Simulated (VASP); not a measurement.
A run of VASP 6.6.1 is set up as follows.

File POSCAR:

```
KRbBr2
1.0
    2.3890605879      1.3793247735      7.8217953121
   -2.3890605879      1.3793247735      7.8217953121
    0.0000000000     -2.7586495470      7.8217953121
K Rb Br
1 1 2
Direct
    1.0000000000      0.0000000000      0.0000000000
    0.5000000000      0.5000000000      0.5000000000
    0.2542253036      0.2542253036      0.2542253036
    0.7457746964      0.7457746964      0.7457746964
```

INCAR.step1

```
SYSTEM = KRbBr2
PREC = Accurate
ENCUT = 520
EDIFF = 1E-5
ISMEAR = 0
SIGMA = 0.01
LREAL = .FALSE.
LASPH = .TRUE.
NELM = 60
ALGO = Normal
ISIF = 2
LWAVE = .TRUE.
GGA = PE
NBANDS = 24
KPAR = 2
```

File INCAR.step2:

```
SYSTEM = KRbBr2
PREC = Accurate
ENCUT = 520
EDIFF = 1E-7
ISMEAR = 0
SIGMA = 0.01
LREAL = .FALSE.
LASPH = .TRUE.
NELM = 60
ALGO = Normal
ISIF = 2
LWAVE = .FALSE.
LCHARG = .TRUE.
GGA = PE
LHFCALC = .TRUE.
HFSCREEN = 0.2079
PRECFOCK = Normal
LVHAR = .TRUE.
ISTART = 1
NBANDS = 24
KPAR = 2
```

File KPOINTS:

```
regular mesh
0
G
  4 4 4
  0 0 0
```

Potentials or basis: VASP PAW PBE potentials, release 64 (K_sv, Rb_sv, Br).

Launch:

```sh
$ cat potpaw_PBE.64/K_sv/POTCAR potpaw_PBE.64/Rb_sv/POTCAR potpaw_PBE.64/Br/POTCAR > POTCAR
$ cp INCAR.step1 INCAR
$ mpirun -np 2 vasp_std > vasp.out
$ cp INCAR.step2 INCAR
$ mpirun -np 2 vasp_std > vasp.out
```

Problem. Estimate the pressure.

Solution. 0.4 GPa.

Problem. What does it give for the band gap on the k mesh?

Solution. 5.50 eV.

Forces in eV/Å, atoms in the order of the input:
```
K    0.000  0.000  0.000
Rb   0.000  0.000  0.000
Br   0.000  0.000 -0.018
Br   0.000  0.000  0.018
```

Caveat: the PAW data sets were made with another functional, which shifts forces and pressure a little. A k mesh can miss the band edges.

Time and hardware: the HSE06 single point behind this (4 atoms in its input) took 2.5 h of wall time on 2 MPI ranks of Intel Xeon Platinum 8488C (Sapphire Rapids). The host was shared with other jobs.
